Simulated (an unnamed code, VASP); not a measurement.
**Two plane-wave programs on PbS**

INCAR

```
SYSTEM = PbS
PREC = Accurate ; ENCUT = 600
EDIFF = 1E-7 ; ISMEAR = -1
SIGMA = 0.05 ; LREAL = .FALSE.
LASPH = .TRUE. ; NELM = 100
ALGO = Normal ; ISIF = 3
LWAVE = .FALSE. ; LCHARG = .FALSE.
IBRION = 2 ; NSW = 60
EDIFFG = -0.01
```

KPOINTS

```
Automatic mesh
0
G
  7 7 7
  0 0 0
```

The input POSCAR:

```
PbS
1.0
    3.6536590000      0.0000000000      0.0000000000
    0.0000000000      3.6536590000      0.0000000000
    0.0000000000      0.0000000000      3.6536590000
Pb S
1 1
Direct
    0.0000000000      0.0000000000      0.0000000000
    0.5000000000      0.5000000000      0.5000000000
```

File input.yaml:

```yaml
crystal:
  lattice:
    - [3.653659, 0.0, 0.0]
    - [0.0, 3.653659, 0.0]
    - [0.0, 0.0, 3.653659]
  atoms:
    - { symbol: Pb, position: [0.0, 0.0, 0.0] }
    - { symbol: S, position: [0.5, 0.5, 0.5] }
hamiltonian:
  xc: lda
  pseudopotentials: { kind: paw }
kpoints:
  mp_grid: { grid: [7, 7, 7] }
scf:
  occupations: { method: fermi_dirac, width: 0.05 }
output:
  forces: true
  stress: true
  eigenvalues: true
  write_density: true
  write_potential: true
  elf: true
  volumetric_format: npy
relax:
  f_tol: 0.01
  max_steps: 40
  cell: { stress_tol: 0.05 }
```

Alike in both runs: task relaxation of cell and atoms; functional LDA; k mesh 7 × 7 × 7; occupations fermi-dirac, width 0.05 eV; no spin polarisation.

|  | VASP | unnamed code |
| --- | --- | --- |
| version | VASP 6.6.1 | unnamed code |
| potentials or method | VASP PAW LDA potentials, release 64 (Pb_d, S) | unnamed-code PAW |
| plane-wave cutoff (eV) | 600 | 420 |
| valence electrons in the cell | 20 | 20 |

VASP gave:

| Quantity | Value |
| --- | --- |
| gap on the k mesh at the Fermi level, each at its own relaxed structure (eV) | none |
| relaxed volume (Å³/atom) | 22.21 |
| relaxed length of the cell vector where the two differ most in proportion (Å) | 3.541 |

**Question.** What did the unnamed code give for the same quantities?

**Answer.** gap on the k mesh at the Fermi level, each at its own relaxed structure (eV): none; relaxed volume (Å³/atom): 22.18; relaxed length of the cell vector where the two differ most in proportion (Å): 3.540.

LDA's correlation is that of Perdew and Zunger in VASP and of Perdew and Wang (1992) in the unnamed code. A gap of «none» marks a metal or a gap that the smearing closes.

Neither program's run includes spin-orbit coupling. Noted on the unnamed code's run: the plane-wave basis is chosen anew once the cell has moved, so the energies of steps on either side of that aren't comparable.

Time and hardware:

|  | VASP | unnamed code |
| --- | --- | --- |
| wall time | not given | 3 s |
| run on | 1 core | 2 threads |
| processor | AMD EPYC 9R45 (Zen 5) | Arm Neoverse V2 |
| launch command | `mpirun -np 1 vasp_std > vasp.out` | `dft run input.yaml --threads 2 --pin off --max-ram 5632MiB --backend cpu --events-out ev --progress --plain --runs-dir out` |

Each time is that of a single run on a shared host, so it is rough. The unnamed code's time covers its whole relaxation, of 5 steps. The unnamed code was a development build. These times show the scale of the cost.
